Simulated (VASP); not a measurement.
# Ga4SbAs3 (P-43m) in VASP: single point with PBEsol

Aim: the single point of Ga4SbAs3 with PBEsol.

Everything below comes from runs of VASP 6.6.1. Logs are shortened: lines on timing, memory, paths and dates and some standing lists are left out, and cuts for length are marked.

## 1. The cell of the first run

Symmetry: P-43m, No. 215, cubic system. Conventional cell: a = 5.868 Å, b = 5.868 Å, c = 5.868 Å, α = 90.00°, β = 90.00°, γ = 90.00°. Within 3.3 Å of Ga (site symmetry 3m) lie 3 As at 2.51 Å and 1 Sb at 2.62 Å. Sb (site symmetry -43m) has 4 Ga at 2.62 Å within 3.5 Å. Within 3.3 Å of As (site symmetry -42m) lie 4 Ga at 2.51 Å.

## 2. Single point, PBEsol

Contents of POSCAR:

```
Ga4SbAs3
1.0
    5.8676539696      0.0000000000      0.0000000000
    0.0000000000      5.8676539696      0.0000000000
    0.0000000000      0.0000000000      5.8676539696
Ga Sb As
4 1 3
Direct
    0.2417918400      0.7582081600      0.7582081600
    0.2417918400      0.2417918400      0.2417918400
    0.7582081600      0.7582081600      0.2417918400
    0.7582081600      0.2417918400      0.7582081600
    0.5000000000      0.5000000000      0.5000000000
    0.0000000000      0.5000000000      0.0000000000
    0.0000000000      0.0000000000      0.5000000000
    0.5000000000      0.0000000000      0.0000000000
```

Contents of INCAR.step1:

```
SYSTEM = Ga4SbAs3
PREC = Accurate
ENCUT = 520
EDIFF = 1E-6
ISMEAR = 0
SIGMA = 0.1
LREAL = .FALSE.
LASPH = .TRUE.
NELM = 100
ALGO = Normal
ISIF = 2
LWAVE = .FALSE.
LCHARG = .TRUE.
GGA = PS
NBANDS = 46
```

Contents of KPOINTS.step1:

```
regular mesh
0
G
  6 6 6
  0 0 0
```

Contents of INCAR.step2:

```
SYSTEM = Ga4SbAs3
PREC = Accurate
ENCUT = 520
EDIFF = 1E-6
ISMEAR = -5
SIGMA = 0.1
LREAL = .FALSE.
LASPH = .TRUE.
NELM = 100
ALGO = Normal
ISIF = 2
LWAVE = .FALSE.
LCHARG = .FALSE.
GGA = PS
LORBIT = 11
NBANDS = 46
NEDOS = 1001
ICHARG = 11
```

Contents of KPOINTS.step2:

```
regular mesh
0
G
  9 9 9
  0 0 0
```

Potentials or basis: VASP PAW PBE potentials, release 64 (Ga_d, Sb, As).

Launch:

```console
$ cat potpaw_PBE.64/Ga_d/POTCAR potpaw_PBE.64/Sb/POTCAR potpaw_PBE.64/As/POTCAR > POTCAR
$ cp INCAR.step1 INCAR
$ cp KPOINTS.step1 KPOINTS
$ mpirun -np 1 vasp_std > vasp.out
$ cp INCAR.step2 INCAR
$ cp KPOINTS.step2 KPOINTS
$ mpirun -np 1 vasp_std > vasp.out
```

OUTCAR:

```text
SYSTEM = Ga4SbAs3
   PREC = Accurate
   ENCUT = 520
   EDIFF = 1E-6
   ISMEAR = -5
   LREAL = .FALSE.
   LASPH = .TRUE.
   NELM = 100
   ISIF = 2
   GGA = PS
   LORBIT = 11
   ICHARG = 11

 ion  position               nearest neighbor table
   1  0.242  0.758  0.758-   6 2.51   7 2.51   8 2.51   5 2.62
   2  0.242  0.242  0.242-   6 2.51   7 2.51   8 2.51   5 2.62
   3  0.758  0.758  0.242-   6 2.51   7 2.51   8 2.51   5 2.62
   4  0.758  0.242  0.758-   6 2.51   7 2.51   8 2.51   5 2.62
   5  0.500  0.500  0.500-   1 2.62   2 2.62   3 2.62   4 2.62
   6  0.000  0.500  0.000-   1 2.51   2 2.51   3 2.51   4 2.51
   7  0.000  0.000  0.500-   1 2.51   2 2.51   3 2.51   4 2.51
   8  0.500  0.000  0.000-   1 2.51   2 2.51   3 2.51   4 2.51

  LATTYP: Found a simple cubic cell.
 ALAT       =     5.8676539696

  Lattice vectors:

 A1 = (   5.8676539696,   0.0000000000,   0.0000000000)
 A2 = (   0.0000000000,   5.8676539696,   0.0000000000)
 A3 = (   0.0000000000,   0.0000000000,   5.8676539696)

Analysis of symmetry for initial positions (statically):
=====================================================================
 Subroutine PRICEL returns:
 Original cell was already a primitive cell.

 Routine SETGRP: Setting up the symmetry group for a
 simple cubic supercell.

 Subroutine GETGRP returns: Found 24 space group operations
 (whereof 24 operations were pure point group operations)
 out of a pool of 48 trial point group operations.

The static configuration has the point symmetry T_d .

Analysis of symmetry for dynamics (positions and initial velocities):
=====================================================================
 Subroutine PRICEL returns:
 Original cell was already a primitive cell.

 Routine SETGRP: Setting up the symmetry group for a
 simple cubic supercell.

 Subroutine GETGRP returns: Found 24 space group operations
 (whereof 24 operations were pure point group operations)
 out of a pool of 48 trial point group operations.

The dynamic configuration has the point symmetry T_d .

 Subroutine INISYM returns: Found 24 space group operations
 (whereof 24 operations are pure point group operations),
 and found     1 'primitive' translations

----------------------------------------------------------------------------------------

                                     Primitive cell

  volume of cell :     202.0196

  direct lattice vectors                    reciprocal lattice vectors
     5.867653970  0.000000000  0.000000000     0.170425864  0.000000000  0.000000000
     0.000000000  5.867653970  0.000000000     0.000000000  0.170425864  0.000000000
     0.000000000  0.000000000  5.867653970     0.000000000  0.000000000  0.170425864

  length of vectors
     5.867653970  5.867653970  5.867653970     0.170425864  0.170425864  0.170425864

  position of ions in fractional coordinates (direct lattice)
     0.241791840  0.758208160  0.758208160
     0.241791840  0.241791840  0.241791840
     0.758208160  0.758208160  0.241791840
     0.758208160  0.241791840  0.758208160
     0.500000000  0.500000000  0.500000000
     0.000000000  0.500000000  0.000000000
     0.000000000  0.000000000  0.500000000
     0.500000000  0.000000000  0.000000000

  ion indices of the primitive-cell ions
   primitive index   ion index
                 1           1
                 2           2
                 3           3
                 4           4
                 5           5
                 6           6
                 7           7
                 8           8

----------------------------------------------------------------------------------------

 KPOINTS: regular mesh

Automatic generation of k-mesh.
 Grid dimensions read from file:
 generate k-points for:    9    9    9

 Generating k-lattice:

  Cartesian coordinates                     Fractional coordinates (reciprocal lattice)
     0.018936207  0.000000000  0.000000000     0.111111111  0.000000000  0.000000000
     0.000000000  0.018936207  0.000000000     0.000000000  0.111111111  0.000000000
     0.000000000  0.000000000  0.018936207     0.000000000  0.000000000  0.111111111

  Length of vectors
     0.018936207  0.018936207  0.018936207

  Shift w.r.t. Gamma in fractional coordinates (k-lattice)
     0.000000000  0.000000000  0.000000000

 TETIRR: Found    353 inequivalent tetrahedra from     4374

 Subroutine IBZKPT returns following result:
 ===========================================

 Found     35 irreducible k-points:

 Following reciprocal coordinates:
            Coordinates               Weight
  0.000000  0.000000  0.000000      1.000000
  0.111111  0.000000  0.000000      6.000000
  0.222222  0.000000  0.000000      6.000000
  0.333333  0.000000  0.000000      6.000000
  0.444444  0.000000  0.000000      6.000000
  0.111111  0.111111  0.000000     12.000000
[... 16 lines left out ...]
  0.333333  0.333333  0.111111     24.000000
  0.444444  0.333333  0.111111     48.000000
 [... further k-points ...]
   k-points           NKPTS =     35   k-points in BZ     NKDIM =     35   number of bands    NBANDS=     46
   number of dos      NEDOS =   1001   number of ions     NIONS =      8
   total plane-waves  NPLWV = 110592
   dimension x,y,z NGX =    48 NGY =   48 NGZ =   48
   dimension x,y,z NGXF=    96 NGYF=   96 NGZF=   96
   ions per type =               4   1   3
   NGX,Y,Z   is equivalent  to a cutoff of  13.60, 13.60, 13.60 a.u.
   NGXF,Y,Z  is equivalent  to a cutoff of  27.20, 27.20, 27.20 a.u.
 SYSTEM =  Ga4SbAs3
   PREC   = accura    normal or accurate (medium, high low for compatibility)
   ISTART =      0    job   : 0-new  1-cont  2-samecut
   ICHARG =     11    charge: 1-file 2-atom 10-const
   ISPIN  =      1    spin polarized calculation?
   LNONCOLLINEAR =      F non collinear calculations
   LSORBIT =      F    spin-orbit coupling
   LASPH  =      T    aspherical Exc in radial PAW
   ENCUT  =  520.0 eV  38.22 Ry    6.18 a.u.  10.91 10.91 10.91*2*pi/ulx,y,z
   NELM   =    100;   NELMIN=  2; NELMDL=  0     # of ELM steps
   EDIFF  = 0.1E-05   stopping-criterion for ELM
   LREAL  =      F    real-space projection
[... 7 lines left out ...]
   TEBEG  =    0.0;   TEEND  =   0.0 temperature during run
   PSTRESS=    0.0 pullay stress
   NELECT =      72.0000    total number of electrons
   NUPDOWN=      -1.0000    fix difference up-down
   EMIN   =  10.00;   EMAX   =-10.00  energy-range for DOS
   EFERMI =   0.00;   METHOD = LEGACY
   ISMEAR =    -5;   SIGMA  =   0.10  broadening in eV -4-tet -1-fermi 0-gaus
   EFERMI_NEDOS =   21; number of points for ismear=-14 and -15
   IALGO  =     38    algorithm
   IMIX   =      4    mixing-type and parameters
     AMIX     =   0.40;   BMIX     =  1.00
     AMIX_MAG =   1.60;   BMIX_MAG =  1.00
  volume/ion in A,a.u.               =      25.25       170.41
  Fermi-wavevector in a.u.,A,eV,Ry     =   1.160703  2.193411 18.330202  1.347232
  Thomas-Fermi vector in A             =   2.297283
   LORBIT       =     11    0 simple, 1 ext, 2 COOP (PROOUT), +10 PAW based schemes
   GGA     = PS    functional components
   LHFCALC =     F    Hartree Fock is set to
   AEXX    =    0.0000 exact exchange contribution
   IVDW    =     0    specifies the selected vdW correction
   LEPSILON=     F    determine dielectric tensor
   LRPA    =     F    only Hartree local field effects (RPA)
 non-spin polarized calculation
 Fermi weights with tetrahedron method with Bloechl corrections
  energy-cutoff  :      520.00
  volume of cell :      202.02
 maximum number of plane-waves:      5466
 NGX is ok and might be reduce to    48

 number of electron      71.9999990 magnetization

 Free energy of the ion-electron system (eV)
  ---------------------------------------------------
  ext. energy  EPLUGINS =         0.00000000
  ---------------------------------------------------
  free energy    TOTEN  =       -35.16083122 eV

  energy without entropy =      -35.16083122  energy(sigma->0) =      -35.16083122

 E-fermi :   3.6699     XC(G=0):  -9.4244

 val. band max:        3.6693684237   @ k =   0.0000   0.0000   0.0000
 cond. band min:       3.6693684240   @ k =   0.0000   0.0000   0.0000
 fundamental gap:      0.0000000003
 Fermi energy:         3.6699426419

 k-point     1 :       0.0000    0.0000    0.0000
  band No.  band energies     occupation
      1     -11.2103      2.00000
      2     -11.2103      2.00000
      3     -11.1974      2.00000
      4     -11.1290      2.00000
      5     -11.1290      2.00000
      6     -11.1290      2.00000
[... 38 lines left out ...]
     45       7.0727      0.00000
     46       7.0727      0.00000

 k-point     2 :       0.1111    0.0000    0.0000
  band No.  band energies     occupation
      1     -11.2094      2.00000
      2     -11.2087      2.00000
      3     -11.1960      2.00000
      4     -11.1316      2.00000
      5     -11.1281      2.00000
      6     -11.1281      2.00000
[... 38 lines left out ...]
     45       7.2778      0.00000
     46       7.2778      0.00000

 k-point     3 :       0.2222    0.0000    0.0000
  band No.  band energies     occupation
      1     -11.2071      2.00000
      2     -11.2041      2.00000
      3     -11.1923      2.00000
      4     -11.1388      2.00000
      5     -11.1253      2.00000
      6     -11.1253      2.00000
[... 38 lines left out ...]
     45       7.8051      0.00000
     46       7.8051      0.00000

 k-point     4 :       0.3333    0.0000    0.0000
  band No.  band energies     occupation
      1     -11.2043      2.00000
      2     -11.1981      2.00000
      3     -11.1868      2.00000
      4     -11.1487      2.00000
      5     -11.1211      2.00000
      6     -11.1211      2.00000
[... 920 lines left out ...]
     45       8.7301      0.00000
     46       8.7591      0.00000

 k-point    23 :       0.3333    0.3333    0.1111
  band No.  band energies     occupation
      1     -11.1955      2.00000
      2     -11.1916      2.00000
      3     -11.1821      2.00000
      4     -11.1558      2.00000
      5     -11.1205      2.00000
      6     -11.1190      2.00000
[... 38 lines left out ...]
     45       8.5690      0.00000
     46       8.6189      0.00000

 k-point    24 :       0.4444    0.3333    0.1111
  band No.  band energies     occupation
      1     -11.1934      2.00000
      2     -11.1882      2.00000
      3     -11.1811      2.00000
      4     -11.1594      2.00000
      5     -11.1183      2.00000
      6     -11.1176      2.00000
[... 38 lines left out ...]
     45       8.5440      0.00000
     46       8.6735      0.00000

 [... further k-points ...]
[... 5 lines left out ...]
  --------------------------------------------------------------------------------------
  -------------------------------------------------------------------------------------
  Total       -3.3028161     -3.3028161     -3.3028161      0.0000000      0.0000000     -0.0000000
  in kB      -26.1939801    -26.1939801    -26.1939801      0.0000000      0.0000000     -0.0000000
  external PRESSURE =     -26.1939801 kB  Pullay stress =       0.0000000 kB

 VOLUME and BASIS-vectors are now :
 -----------------------------------------------------------------------------
  energy-cutoff  :      520.00
  volume of cell :      202.02
      direct lattice vectors                 reciprocal lattice vectors
     5.867653970  0.000000000  0.000000000     0.170425864  0.000000000  0.000000000
     0.000000000  5.867653970  0.000000000     0.000000000  0.170425864  0.000000000
     0.000000000  0.000000000  5.867653970     0.000000000  0.000000000  0.170425864

 POSITION                                       TOTAL-FORCE (eV/Angst)
 -----------------------------------------------------------------------------------
      1.41875      4.44890      4.44890         0.007999     -0.007999     -0.007999
      1.41875      1.41875      1.41875         0.007999      0.007999      0.007999
      4.44890      4.44890      1.41875        -0.007999     -0.007999      0.007999
      4.44890      1.41875      4.44890        -0.007999      0.007999     -0.007999
      2.93383      2.93383      2.93383         0.000000      0.000000      0.000000
      0.00000      2.93383      0.00000         0.000000      0.000000      0.000000
      0.00000      0.00000      2.93383         0.000000      0.000000     -0.000000
      2.93383      0.00000      0.00000         0.000000      0.000000      0.000000
 -----------------------------------------------------------------------------------
    total drift:                               -0.000000     -0.000000      0.000000

  FREE ENERGIE OF THE ION-ELECTRON SYSTEM (eV)
  ---------------------------------------------------
  free  energy   TOTEN  =       -35.1608312211 eV

  energy  without entropy=      -35.1608312211  energy(sigma->0) =      -35.16083122

 total charge

# of ion       s       p       d       tot
------------------------------------------
    1        0.893   0.742   9.977  11.612
    2        0.893   0.742   9.977  11.612
    3        0.893   0.742   9.977  11.612
    4        0.893   0.742   9.977  11.612
    5        1.129   1.368   0.027   2.524
    6        1.222   1.526   0.027   2.775
    7        1.222   1.526   0.027   2.775
    8        1.222   1.526   0.027   2.775
--------------------------------------------------
tot          8.369   8.913  40.016  57.298
```

It took 3.7 min on 1 thread of Intel Xeon 6975P-C (Granite Rapids), shared host; peak memory 0.48 GiB.

What came out:

| Item | Value |
| --- | --- |
| Valence electrons inside the program's atomic spheres | Ga 11.61; Sb 2.52; As 2.77 |

Levels at points of the mesh, in eV from the Fermi level:
```
           k point  band 34  band 35  band 36  band 37  band 38  band 39
(0.00, 0.00, 0.00)    -0.26     0.00     0.00     0.00     1.34     1.34
```

Caveat: the PAW data sets were made with another functional, which shifts forces and pressure a little; spin-orbit coupling is left out, which moves the levels of the heavy elements.
